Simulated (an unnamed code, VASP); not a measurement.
**Mg: VASP beside the unnamed code**

Contents of INCAR:

```
SYSTEM = Mg
PREC = Accurate
ENCUT = 520
EDIFF = 1E-6
ISMEAR = -1
SIGMA = 0.05
LREAL = .False.
LASPH = .True.
NELM = 60
ALGO = Normal
ISIF = 2
LWAVE = .False.
LCHARG = .True.
GGA = PS
LELF = .True.
LVHAR = .True.
NBANDS = 12
```

File KPOINTS:

```
Automatic mesh
0
Gamma
  10 10 3
  0 0 0
```

The input POSCAR:

```
Mg
1.0
    3.2391326931      0.0000000000      0.0000000000
   -1.6195663465      2.8051711984      0.0000000000
    0.0000000000      0.0000000000     10.5212440182
Mg
4
Direct
    0.6666666667      0.3333333333      0.7500000000
    0.0000000000      0.0000000000      0.5000000000
    0.3333333333      0.6666666667      0.2500000000
    0.0000000000      0.0000000000      0.0000000000
```

The input input.yaml:

```yaml
crystal:
  lattice:
    - [3.2391326931, 0.0, 0.0]
    - [-1.6195663465, 2.8051711984, 0.0]
    - [0.0, 0.0, 10.5212440182]
  atoms:
    - { symbol: Mg, position: [0.6666666667, 0.3333333333, 0.75] }
    - { symbol: Mg, position: [0.0, 0.0, 0.5] }
    - { symbol: Mg, position: [0.3333333333, 0.6666666667, 0.25] }
    - { symbol: Mg, position: [0.0, 0.0, 0.0] }
kpoints:
  mp_grid: { grid: [10, 10, 3] }
scf:
  occupations: { method: fermi_dirac, width: 0.05 }
hamiltonian:
  xc: pbesol
  pseudopotentials: { kind: all_electron, lapw: { basis_error: 0.001 } }
output:
  forces: true
  stress: true
  eigenvalues: true
```

Change from the starting cell: volume scaled by 1.06.

Alike in both runs: task single point; functional PBEsol; k mesh 10 × 10 × 3; occupations fermi-dirac, width 0.05 eV; no spin polarisation.

|  | VASP | unnamed code |
| --- | --- | --- |
| version | VASP 6.6.1 | unnamed code |
| potentials or method | VASP PAW PBE potentials, release 64 (Mg), cutoff 520 eV | all-electron LAPW, scalar-relativistic |

|  | VASP | unnamed code | unnamed code less VASP |
| --- | --- | --- | --- |
| gap on the k mesh at the Fermi level (eV) | none | none | - |
| pressure (GPa) | -1.8 | -1.8 | +0.04 |
| traceless stress, the component that is largest in VASP (GPa) | 0.65 | 0.66 | +0.003 |

VASP's potentials were made for PBE, not for PBEsol. A gap of «none» marks a metal or a gap that the smearing closes. The unnamed code ran all-electron here, and VASP with PAW potentials.

Cost of the runs:

- unnamed code: 4.2 s of wall time on 2 threads of an Arm Neoverse N1, started by `dft run input.yaml --threads 2 --pin off --max-ram 8192MiB --backend cpu --events-out ev --progress --plain --runs-dir out`.

Each time is that of a single run on a shared host, so it is rough. A time includes anything else that the run computed. The unnamed code was a development build.
